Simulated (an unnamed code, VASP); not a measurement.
**Si2Mo: VASP beside the unnamed code**

File INCAR:

```
  ALGO = Normal
  EDIFF = 1E-6
  EDIFFG = -0.005
  ENCUT = 600
  GGA = CA
  IBRION = 2
  ISIF = 3
  ISMEAR = 0
  LASPH = True
  LCHARG = False
  LREAL = False
  LWAVE = False
  NELM = 100
  NSW = 100
  PREC = Accurate
  SIGMA = 0.1
```

File KPOINTS:

```
k-points
0
Gamma
  9 9 6
```

The input POSCAR:

```
Si2Mo
1.0
    4.5854715599      0.0000000000      0.0000000000
   -2.2927357800      3.9711348592      0.0000000000
    0.0000000000      0.0000000000      6.5797601000
Si Mo
6 3
Direct
    0.1638729800      0.8361270200      0.8333333300
    0.3277459600      0.1638729800      0.1666666700
    0.8361270200      0.6722540400      0.5000000000
    0.8361270200      0.1638729800      0.8333333300
    0.6722540400      0.8361270200      0.1666666700
    0.1638729800      0.3277459600      0.5000000000
    0.5000000000      0.0000000000      0.5000000000
    0.0000000000      0.5000000000      0.1666666700
    0.5000000000      0.5000000000      0.8333333300
```

Input for the unnamed code:

```yaml
crystal:
  lattice:
    - [4.5854715599, 0.0, 0.0]
    - [-2.29273578, 3.9711348592, 0.0]
    - [0.0, 0.0, 6.5797601]
  atoms:
    - { symbol: Si, position: [0.16387298, 0.83612702, 0.83333333] }
    - { symbol: Si, position: [0.32774596, 0.16387298, 0.16666667] }
    - { symbol: Si, position: [0.83612702, 0.67225404, 0.5] }
    - { symbol: Si, position: [0.83612702, 0.16387298, 0.83333333] }
    - { symbol: Si, position: [0.67225404, 0.83612702, 0.16666667] }
    - { symbol: Si, position: [0.16387298, 0.32774596, 0.5] }
    - { symbol: Mo, position: [0.5, 0.0, 0.5] }
    - { symbol: Mo, position: [0.0, 0.5, 0.16666667] }
    - { symbol: Mo, position: [0.5, 0.5, 0.83333333] }
basis:
  ecutwfc: 420
kpoints:
  mp_grid: { grid: [9, 9, 6] }
hamiltonian:
  xc: lda
scf:
  occupations: { method: gaussian, width: 0.1 }
output:
  forces: true
  stress: true
  eigenvalues: true
  write_density: true
  write_potential: true
  elf: true
  volumetric_format: npy
relax:
  adjacent_minimum: "off"
  f_tol: 0.005
  max_steps: 80
  cell: { stress_tol: 0.05 }
```

Alike in both runs: task relaxation of cell and atoms; functional LDA; k mesh 9 × 9 × 6; occupations gaussian, width 0.1 eV; no spin polarisation.

|  | VASP | unnamed code |
| --- | --- | --- |
| version | VASP 6.6.1 | unnamed code |
| potentials or method | VASP PAW LDA potentials, release 64 (Si, Mo_sv) | scalar-relativistic, plane waves, PAW |
| plane-wave cutoff (eV) | 600 | 420 |
| valence electrons in the cell | 66 | 66 |

The unnamed code gave:

- gap on the k mesh at the Fermi level, each at its own relaxed structure (eV): 0.15
- relaxed volume (Å³/atom): 13.01
- relaxed length of the cell vector where the two differ most in proportion (Å): 6.531

Estimate VASP's values.

gap on the k mesh at the Fermi level, each at its own relaxed structure (eV): 0.15; relaxed volume (Å³/atom): 13.05; relaxed length of the cell vector where the two differ most in proportion (Å): 6.538.

LDA's correlation is that of Perdew and Zunger in VASP and of Perdew and Wang (1992) in the unnamed code.

How long it took:

|  | VASP | unnamed code |
| --- | --- | --- |
| wall time | not given | 70 s |
| run on | 1 core | 2 threads |
| processor | Intel Xeon 8259CL | Arm Neoverse V2 |
| launch command | `mpirun -np 1 vasp_std > vasp.out` | `dft run input.yaml --threads 2 --pin off --max-ram 5120MiB --backend cpu --events-out ev --progress --plain --runs-dir out` |

Each run was timed once on a shared host, so it is rough. The unnamed code's time covers its whole relaxation, of 5 steps. The unnamed code was a development build. These times show the scale of the cost.
